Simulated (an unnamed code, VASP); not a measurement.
## Two plane-wave programs on HfO2

```
CELL_PARAMETERS angstrom
3.09594 0.00000 0.00000
-1.54797 2.78841 0.00000
0.00000 0.00000 29.68409
ATOMIC_POSITIONS crystal
Hf 0.33319 0.66639 0.30319
O 0.66674 0.33347 0.34176
O 0.66674 0.33347 0.26462
```

Change from the starting cell: uniaxial_y strain +4.0%.

Alike in both runs: task single point; functional r2SCAN; k mesh 12 × 12 × 1; no spin polarisation.

|  | VASP | unnamed code |
| --- | --- | --- |
| version | VASP 6.6.1 | unnamed code |
| potentials or method | VASP PAW PBE potentials, release 64 (Hf_pv, O) | plane waves, PAW |
| plane-wave cutoff (eV) | 520 | 500 |
| occupations | gaussian, width 0.01 eV | fixed |
| valence electrons in the cell | 22 | 38 |

```tsv
	VASP	unnamed code	unnamed code less VASP
gap on the k mesh at the Fermi level (eV)	2.29	2.33	+0.038
rms of the force components (eV/Å)	0.077	0.000	-0.0766
```

VASP's potentials were made for PBE, not for r2SCAN. Atom by atom the forces differ by 0.077 eV/Å (rms over components). VASP's potentials hold 22 valence electrons a cell and the unnamed code's 38, so a difference there can come from the potentials and not from the codes. The unnamed code's warnings: xc potential rough in thin density.

Neither program's run includes spin-orbit coupling.

How long it took:

- unnamed code: 28 s of wall time on 2 threads of an AMD EPYC 7R13 (Zen 3), started by `dft run input.yaml --threads 2 --pin off --max-ram 20275MiB --backend cpu --events-out ev --progress --plain --runs-dir out`.

Each time is that of a single run on a host shared with other jobs, which can slow it. A time includes anything else that the run computed. The unnamed code was a development build.
